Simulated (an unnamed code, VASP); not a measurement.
**SiGe: VASP beside the unnamed code**

```xyz
4
Lattice="3.8299 0.0000 0.0000 -1.9149 3.3168 0.0000 0.0000 0.0000 6.3265" Properties=species:S:1:pos:R:3 pbc="T T T"
Si    1.9149    1.1056    5.5328
Si    0.0000    2.2112    2.3696
Ge    1.9149    1.1056    3.2152
Ge    0.0000    2.2112    0.0520
```

Alike in both runs: task single point; functional PBEsol; k mesh 12 × 12 × 6; occupations gaussian, width 0.03 eV; no spin polarisation.

|  | VASP | unnamed code |
| --- | --- | --- |
| version | VASP 6.6.1 | unnamed code |
| potentials or method | VASP PAW PBE potentials, release 64 (Si, Ge_d) | scalar-relativistic, plane waves, PAW |
| plane-wave cutoff (eV) | 520 | 420 |
| valence electrons in the cell | 36 | 36 |

The unnamed code gave:

```
gap on the k mesh at the Fermi level (eV)                     : 0.17
least direct gap on the mesh (eV)                             : 0.51
pressure (GPa)                                                : 5.0
traceless stress, the component that is largest in VASP (GPa) : 2.66
rms of the force components (eV/Å)                            : 0.397
```

Q: Which values does VASP return?

A: gap on the k mesh at the Fermi level (eV): 0.17; least direct gap on the mesh (eV): 0.51; pressure (GPa): 5.0; traceless stress, the component that is largest in VASP (GPa): 2.65; rms of the force components (eV/Å): 0.396.

VASP's potentials were made for PBE, not for PBEsol, and the unnamed code warns of the same on its side. Atom by atom the forces differ by 0.001 eV/Å (rms over components).

Cost of the runs:

|  | VASP | unnamed code |
| --- | --- | --- |
| wall time | not given | 17 s |
| run on | 1 core | 1 thread |
| processor | Intel Xeon Platinum 8259CL (Skylake/Cascade Lake) | Intel Xeon Platinum 8259CL (Skylake/Cascade Lake) |
| launch command | `mpirun -np 1 vasp_std > vasp.out` | `dft run input.yaml --threads 1 --pin off --max-ram 2048MiB --backend cpu --events-out ev --progress --plain --runs-dir out` |

Each time is that of a single run on a shared host, so it is rough. A run may also have computed things that aren't shown. The unnamed code was a development build.
